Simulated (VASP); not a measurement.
# Ge2Mo3 (P4/nmm) in VASP: relaxation of cell and atoms with PBE

Aim: the relaxation of cell and atoms of Ge2Mo3 with PBE.

Program: VASP 6.6.1. These are calculated values, not measurements. Logs are shortened: lines on timing, memory, paths and dates and some standing lists are left out, and cuts for length are marked.

## Step 1: The cell of the first run

The structure is tetragonal, space group P4/nmm (No. 129). Conventional cell: a = 3.683 Å, b = 3.683 Å, c = 13.302 Å, α = 90.00°, β = 90.00°, γ = 90.00°. Within 3.4 Å of Ge (site symmetry 2mm) lie 4 Ge at 2.60 Å and 3 Mo at 2.63 to 2.64 Å. Within 3.4 Å of Mo (site symmetry -4m2) lie 4 Mo at 2.60 Å and 2 Ge at 2.63 Å. Mo (site symmetry -4m2) has 8 Mo at 2.60 to 2.81 Å within 3.4 Å. Within 3.5 Å of Mo (site symmetry 4mm) lie 4 Ge at 2.64 Å and 4 Mo at 2.81 Å.

The cell was generated, and may not be a known phase.

## Step 2: Relaxation of cell and atoms, PBE

The input, INCAR:

```
SYSTEM = Ge2Mo3
PREC = Accurate
ENCUT = 600
EDIFF = 1E-6
ISMEAR = 0
SIGMA = 0.1
LREAL = .FALSE.
LASPH = .TRUE.
NELM = 60
ALGO = Fast
ISIF = 3
LWAVE = .FALSE.
LCHARG = .FALSE.
GGA = PE
IBRION = 2
NSW = 90
EDIFFG = -0.04
```

The input, KPOINTS:

```
regular mesh
0
G
  6 6 2
  0 0 0
```

The input, POSCAR:

```
Ge2Mo3
1.0
    3.6832656579      0.0000000000      0.0000000000
    0.0000000000      3.6832656579      0.0000000000
    0.0000000000      0.0000000000     13.3024834907
Ge Mo
4 6
Direct
    0.0000000000      0.0000000000      0.8019917527
    0.5000000000      0.5000000000      0.8019917527
    0.5000000000      0.5000000000      0.1980082473
    0.0000000000      0.0000000000      0.1980082473
    0.0000000000      0.0000000000      0.0000000000
    0.5000000000      0.5000000000      0.0000000000
    0.0000000000      0.0000000000      0.5000000000
    0.5000000000      0.5000000000      0.5000000000
    0.5000000000      0.0000000000      0.6595702038
    0.0000000000      0.5000000000      0.3404297962
```

Potentials or basis: VASP PAW PBE potentials, release 64 (Ge_d, Mo_sv).

The run is started by

```sh
$ cat potpaw_PBE.64/Ge_d/POTCAR potpaw_PBE.64/Mo_sv/POTCAR > POTCAR
$ mpirun -np 1 vasp_std > vasp.out
```

OUTCAR:

```text
SYSTEM = Ge2Mo3
   PREC = Accurate
   ENCUT = 600
   EDIFF = 1E-6
   ISMEAR = 0
   LREAL = .FALSE.
   LASPH = .TRUE.
   NELM = 60
   ISIF = 3
   GGA = PE
   IBRION = 2
   NSW = 90
   EDIFFG = -0.04

 ion  position               nearest neighbor table
   1  0.000  0.000  0.802-   2 2.60   2 2.60   2 2.60   2 2.60   5 2.63   9 2.64   9 2.64
   2  0.500  0.500  0.802-   1 2.60   1 2.60   1 2.60   1 2.60   6 2.63   9 2.64   9 2.64
   3  0.500  0.500  0.198-   4 2.60   4 2.60   4 2.60   4 2.60   6 2.63  10 2.64  10 2.64
   4  0.000  0.000  0.198-   3 2.60   3 2.60   3 2.60   3 2.60   5 2.63  10 2.64  10 2.64
   5  0.000  0.000  0.000-   6 2.60   6 2.60   6 2.60   6 2.60   1 2.63   4 2.63
   6  0.500  0.500  0.000-   5 2.60   5 2.60   5 2.60   5 2.60   2 2.63   3 2.63
   7  0.000  0.000  0.500-   8 2.60   8 2.60   8 2.60   8 2.60  10 2.81  10 2.81   9 2.81   9 2.81

   8  0.500  0.500  0.500-   7 2.60   7 2.60   7 2.60   7 2.60   9 2.81  10 2.81  10 2.81   9 2.81

   9  0.500  0.000  0.660-   1 2.64   2 2.64   2 2.64   1 2.64   7 2.81   8 2.81   8 2.81   7 2.81

  10  0.000  0.500  0.340-   3 2.64   4 2.64   4 2.64   3 2.64   7 2.81   7 2.81   8 2.81   8 2.81

  LATTYP: Found a simple tetragonal cell.
 ALAT       =     3.6832656579
 C/A-ratio  =     3.6116003368

  Lattice vectors:

 A1 = (   3.6832656579,   0.0000000000,   0.0000000000)
 A2 = (   0.0000000000,   3.6832656579,   0.0000000000)
 A3 = (   0.0000000000,   0.0000000000,  13.3024834907)

Analysis of symmetry for initial positions (statically):
=====================================================================
 Subroutine PRICEL returns:
 Original cell was already a primitive cell.

 Routine SETGRP: Setting up the symmetry group for a
 simple tetragonal supercell.

 Subroutine GETGRP returns: Found 16 space group operations
 (whereof  8 operations were pure point group operations)
 out of a pool of 16 trial point group operations.

The static configuration has the point symmetry D_2d.
 The point group associated with its full space group is D_4h.

Analysis of symmetry for dynamics (positions and initial velocities):
=====================================================================
 Subroutine PRICEL returns:
 Original cell was already a primitive cell.

 Routine SETGRP: Setting up the symmetry group for a
 simple tetragonal supercell.

 Subroutine GETGRP returns: Found 16 space group operations
 (whereof  8 operations were pure point group operations)
 out of a pool of 16 trial point group operations.

The dynamic configuration has the point symmetry D_2d.
 The point group associated with its full space group is D_4h.

 Subroutine INISYM returns: Found 16 space group operations
 (whereof  8 operations are pure point group operations),
 and found     1 'primitive' translations

----------------------------------------------------------------------------------------

                                     Primitive cell

  volume of cell :     180.4674

  direct lattice vectors                    reciprocal lattice vectors
     3.683265658  0.000000000  0.000000000     0.271498201  0.000000000  0.000000000
     0.000000000  3.683265658  0.000000000     0.000000000  0.271498201  0.000000000
     0.000000000  0.000000000 13.302483491     0.000000000  0.000000000  0.075173933

  length of vectors
     3.683265658  3.683265658 13.302483491     0.271498201  0.271498201  0.075173933

  position of ions in fractional coordinates (direct lattice)
     0.000000000  0.000000000  0.801991753
     0.500000000  0.500000000  0.801991753
     0.500000000  0.500000000  0.198008247
     0.000000000  0.000000000  0.198008247
     0.000000000  0.000000000  0.000000000
     0.500000000  0.500000000  0.000000000
     0.000000000  0.000000000  0.500000000
     0.500000000  0.500000000  0.500000000
     0.500000000  0.000000000  0.659570204
     0.000000000  0.500000000  0.340429796

  ion indices of the primitive-cell ions
   primitive index   ion index
                 1           1
                 2           2
                 3           3
                 4           4
                 5           5
                 6           6
                 7           7
                 8           8
                 9           9
                10          10

----------------------------------------------------------------------------------------

 KPOINTS: regular mesh

Automatic generation of k-mesh.
 Grid dimensions read from file:
 generate k-points for:    6    6    2

 Generating k-lattice:

  Cartesian coordinates                     Fractional coordinates (reciprocal lattice)
     0.045249700  0.000000000  0.000000000     0.166666667  0.000000000  0.000000000
     0.000000000  0.045249700  0.000000000     0.000000000  0.166666667  0.000000000
     0.000000000  0.000000000  0.037586966     0.000000000  0.000000000  0.500000000

  Length of vectors
     0.045249700  0.045249700  0.037586966

  Shift w.r.t. Gamma in fractional coordinates (k-lattice)
     0.000000000  0.000000000  0.000000000

 Subroutine IBZKPT returns following result:
 ===========================================

 Found     20 irreducible k-points:

 Following reciprocal coordinates:
            Coordinates               Weight
  0.000000  0.000000  0.000000      1.000000
  0.166667  0.000000  0.000000      4.000000
  0.333333  0.000000  0.000000      4.000000
  0.500000  0.000000  0.000000      2.000000
  0.166667  0.166667  0.000000      4.000000
  0.333333  0.166667  0.000000      8.000000
[... 12 lines left out ...]
  0.500000  0.333333  0.500000      4.000000
  0.500000  0.500000  0.500000      1.000000
   k-points           NKPTS =     20   k-points in BZ     NKDIM =     20   number of bands    NBANDS=     84
   number of dos      NEDOS =    301   number of ions     NIONS =     10
   total plane-waves  NPLWV =  97200
   dimension x,y,z NGX =    30 NGY =   30 NGZ =  108
   dimension x,y,z NGXF=    60 NGYF=   60 NGZF=  216
   ions per type =               4   6
   NGX,Y,Z   is equivalent  to a cutoff of  13.54, 13.54, 13.50 a.u.
   NGXF,Y,Z  is equivalent  to a cutoff of  27.08, 27.08, 26.99 a.u.
 SYSTEM =  Ge2Mo3
   PREC   = accura    normal or accurate (medium, high low for compatibility)
   ISTART =      0    job   : 0-new  1-cont  2-samecut
   ICHARG =      2    charge: 1-file 2-atom 10-const
   ISPIN  =      1    spin polarized calculation?
   LNONCOLLINEAR =      F non collinear calculations
   LSORBIT =      F    spin-orbit coupling
   LASPH  =      T    aspherical Exc in radial PAW
   ENCUT  =  600.0 eV  44.10 Ry    6.64 a.u.   7.36  7.36 26.57*2*pi/ulx,y,z
   NELM   =     60;   NELMIN=  2; NELMDL= -5     # of ELM steps
   EDIFF  = 0.1E-05   stopping-criterion for ELM
   LREAL  =      F    real-space projection
   EDIFFG = -.4E-01   stopping-criterion for IOM
   NSW    =     90    number of steps for IOM
   IBRION =      2    ionic relax: 0-MD 1-quasi-New 2-CG
   NFREE  =      1    steps in history (QN), initial steepest desc. (CG)
   ISIF   =      3    stress and relaxation
   ISYM   =      2    0-nonsym 1-usesym 2-fastsym
   POTIM  = 0.5000    time-step for ionic-motion
   TEBEG  =    0.0;   TEEND  =   0.0 temperature during run
   PSTRESS=    0.0 pullay stress
   NELECT =     140.0000    total number of electrons
   NUPDOWN=      -1.0000    fix difference up-down
   EMIN   =  10.00;   EMAX   =-10.00  energy-range for DOS
   EFERMI =   0.00;   METHOD = LEGACY
   ISMEAR =     0;   SIGMA  =   0.10  broadening in eV -4-tet -1-fermi 0-gaus
   EFERMI_NEDOS =   21; number of points for ismear=-14 and -15
   IALGO  =     68    algorithm
   IMIX   =      4    mixing-type and parameters
     AMIX     =   0.40;   BMIX     =  1.00
     AMIX_MAG =   1.60;   BMIX_MAG =  1.00
  volume/ion in A,a.u.               =      18.05       121.79
  Fermi-wavevector in a.u.,A,eV,Ry     =   1.504243  2.842606 30.786529  2.262746
  Thomas-Fermi vector in A             =   2.615248
   LORBIT       =      0    0 simple, 1 ext, 2 COOP (PROOUT), +10 PAW based schemes
   GGA     = PE    functional components
   LHFCALC =     F    Hartree Fock is set to
   AEXX    =    0.0000 exact exchange contribution
   IVDW    =     0    specifies the selected vdW correction
   LEPSILON=     F    determine dielectric tensor
   LRPA    =     F    only Hartree local field effects (RPA)
 conjugate gradient relaxation of ions
 non-spin polarized calculation
 RMM-DIIS sequential band-by-band and
 Gauss-broadening in eV      SIGMA  =   0.10
  energy-cutoff  :      600.00
  volume of cell :      180.47
 maximum number of plane-waves:      6109
 NGX is ok and might be reduce to    30

--------------------------------------- Ionic step        1  -------------------------------------------

 number of electron     140.0000024 magnetization

 Free energy of the ion-electron system (eV)
  ---------------------------------------------------
  ext. energy  EPLUGINS =         0.00000000
  ---------------------------------------------------
  free energy    TOTEN  =       -76.98521070 eV

  energy without entropy =      -76.94570769  energy(sigma->0) =      -76.96545919

------------------------ aborting loop because EDIFF is reached ----------------------------------------

  FORCE on cell =-STRESS in cart. coord.  units (eV):
  Direction    XX          YY          ZZ          XY          YZ          ZX
  --------------------------------------------------------------------------------------
  -------------------------------------------------------------------------------------
  Total        0.2948492      0.2948492      0.0868115      0.0000000      0.0000000      0.0000000
  in kB        2.6176511      2.6176511      0.7707067      0.0000000      0.0000000      0.0000000
  external PRESSURE =       2.0020029 kB  Pullay stress =       0.0000000 kB
[... 249 lines left out ...]
  energy  without entropy=      -76.9663386483  energy(sigma->0) =      -76.98588175

--------------------------------------- Ionic step        7  -------------------------------------------

 number of electron     140.0000010 magnetization

 Free energy of the ion-electron system (eV)
  ---------------------------------------------------
  ext. energy  EPLUGINS =         0.00000000
  ---------------------------------------------------
  free energy    TOTEN  =       -77.00780200 eV

  energy without entropy =      -76.96900152  energy(sigma->0) =      -76.98840176

 E-fermi :   8.7637     XC(G=0): -11.9735

 val. band max:        8.7331073921   @ k =   0.5000   0.5000   0.5000
 cond. band min:       8.7720856161   @ k =   0.3333   0.0000   0.0000
 fundamental gap:      0.0389782240
 Fermi energy:         8.7637377066

 k-point     1 :       0.0000    0.0000    0.0000
  band No.  band energies     occupation
      1     -52.2143      2.00000
      2     -52.1530      2.00000
      3     -52.1469      2.00000
      4     -52.0152      2.00000
      5     -51.7994      2.00000
      6     -51.7254      2.00000
[... 1689 lines left out ...]
     81      11.3791      0.00000
     82      11.3925      0.00000
 [bands above 82 left out]

------------------------ aborting loop because EDIFF is reached ----------------------------------------

  FORCE on cell =-STRESS in cart. coord.  units (eV):
  Direction    XX          YY          ZZ          XY          YZ          ZX
  --------------------------------------------------------------------------------------
  -------------------------------------------------------------------------------------
  Total       -0.1190967     -0.1190967      0.1910043      0.0000000     -0.0000000      0.0000000
  in kB       -1.0521699     -1.0521699      1.6874441      0.0000000     -0.0000000      0.0000000
  external PRESSURE =      -0.1389652 kB  Pullay stress =       0.0000000 kB
[... 25 lines left out ...]
  FREE ENERGIE OF THE ION-ELECTRON SYSTEM (eV)
  ---------------------------------------------------
  free  energy   TOTEN  =       -77.0078019984 eV

  energy  without entropy=      -76.9690015167  energy(sigma->0) =      -76.98840176

 reached required accuracy - stopping structural energy minimisation
```

Wall time 49 min (1 thread of Intel Xeon Platinum 8259CL at 2.50GHz (Skylake/Cascade Lake), shared host); peak memory 0.51 GiB.

Results:

```
Free energy                           : -77.0078 eV
Relaxed volume                        : 18.14 Å³/atom
Relaxed cell                          : a = 3.703 Å, b = 3.703 Å, c = 13.226 Å, α = 90.00°, β = 90.00°, γ = 90.00°
Space group after relaxing (to 0.1 Å) : P4/nmm (No. 129)
Energy gained by relaxing             : 2.3 meV/atom
Ionic steps                           : 7
Pressure after relaxing               : 0.0 GPa
Largest force after relaxing          : 0.038 eV/Å
Band gap on the k mesh                : zero (bands 70 and 71 overlap by 0.87 eV)
```

Forces on the atoms (eV/Å):
```
Ge   0.000  0.000 -0.038
Ge   0.000  0.000 -0.038
Ge   0.000  0.000  0.038
Ge   0.000  0.000  0.038
Mo   0.000  0.000  0.000
Mo   0.000  0.000  0.000
Mo   0.000  0.000  0.000
Mo   0.000  0.000  0.000
Mo   0.000  0.000 -0.018
Mo   0.000  0.000  0.018
```

Stress tensor (GPa, compression positive):
```
-0.11  0.00  0.00
 0.00 -0.11  0.00
 0.00  0.00  0.17
```

The path:
```tsv
step	energy change (eV)	largest force (eV/Å)	pressure (GPa)	volume (Å³)
1	0.0000	0.3508	0.20	180.47
2	-0.0097	0.2076	-0.18	181.06
3	-0.0137	0.1239	-0.67	181.89
4	-0.0176	0.1379	0.02	181.21
5	-0.0177	0.1400	0.13	181.11
6	-0.0202	0.1057	0.09	181.19
7	-0.0226	0.0379	-0.01	181.35
```

Final structure:
```
CELL_PARAMETERS angstrom
3.70294 0.00000 0.00000
0.00000 3.70294 0.00000
0.00000 0.00000 13.22610
ATOMIC_POSITIONS crystal
Ge 0.00000 0.00000 0.80076
Ge 0.50000 0.50000 0.80076
Ge 0.50000 0.50000 0.19924
Ge 0.00000 0.00000 0.19924
Mo 0.00000 0.00000 0.00000
Mo 0.50000 0.50000 0.00000
Mo 0.00000 0.00000 0.50000
Mo 0.50000 0.50000 0.50000
Mo 0.50000 0.00000 0.65560
Mo 0.00000 0.50000 0.34440
```

Levels at points of the mesh, in eV from the Fermi level:
```
           k point  band 67  band 68  band 69  band 70  band 71  band 72  band 73  band 74
(0.00, 0.00, 0.00)    -0.71    -0.54     0.21     0.27     0.27     0.43     0.72     1.26
(0.50, 0.00, 0.00)    -0.51    -0.51    -0.50    -0.50     0.37     0.37     0.39     0.39
(0.50, 0.50, 0.00)    -1.01    -1.01     0.42     0.42     0.46     0.46     1.00     1.00
(0.00, 0.00, 0.50)    -1.37    -1.22     0.22     0.43     0.72     0.80     0.80     1.07
(0.50, 0.00, 0.50)    -0.50    -0.50    -0.43    -0.43     0.12     0.12     0.36     0.36
(0.50, 0.50, 0.50)    -0.53    -0.53    -0.03    -0.03     0.42     0.42     0.76     0.76
```

The gap in the log of VASP goes by the Fermi energy; the results here count the filled bands.